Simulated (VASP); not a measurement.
## W3Cl: single point with PBE

The system is W3Cl.

```xyz
4
Lattice="2.5215 1.4558 4.8191 -2.5215 1.4558 4.8191 0.0000 -2.9116 4.8191" Properties=species:S:1:pos:R:3 pbc="T T T"
W     0.0000   -1.4558    2.4096
W     1.2608    0.7279    2.4096
W    -1.2608    0.7279    2.4096
Cl    0.0000    0.0000    0.0000
```

The cell was generated, and may not be a known phase.

| Item | Value |
| --- | --- |
| Program | VASP 6.6.1 |
| Task | single point |
| Functional | PBE |
| Potentials or basis | VASP PAW PBE potentials, release 64 (W_sv, Cl) |
| Cutoff | 500 eV |
| k mesh | 5 × 5 × 5 |
| Occupations | gaussian, width 0.2 eV |
| Spin | no spin polarisation |
| Dipole correction | no |
| Further INCAR settings | ALGO = Normal; EDIFF = 1e-06; NBANDS = 32 |

* Pressure: 0.6 GPa
* Band gap on the k mesh: zero (an odd number of electrons rules out a gap without spin polarisation)

Levels at points of the mesh, in eV from the Fermi level:
| k point | band 20 | band 21 | band 22 | band 23 | band 24 | band 25 | band 26 | band 27 | band 28 | band 29 |
| --- | --- | --- | --- | --- | --- | --- | --- | --- | --- | --- |
| (0.00, 0.00, 0.00) | -3.68 | -3.57 | -1.72 | -1.72 | -0.95 | 0.47 | 0.47 | 3.15 | 3.40 | 3.40 |

Run time: 85 s on 1 thread of Intel(R) Xeon(R) Processor (Emerald Rapids) (shared host), peak memory 0.27 GiB.

Caveat: spin-orbit coupling is left out, which moves the levels of the heavy elements.
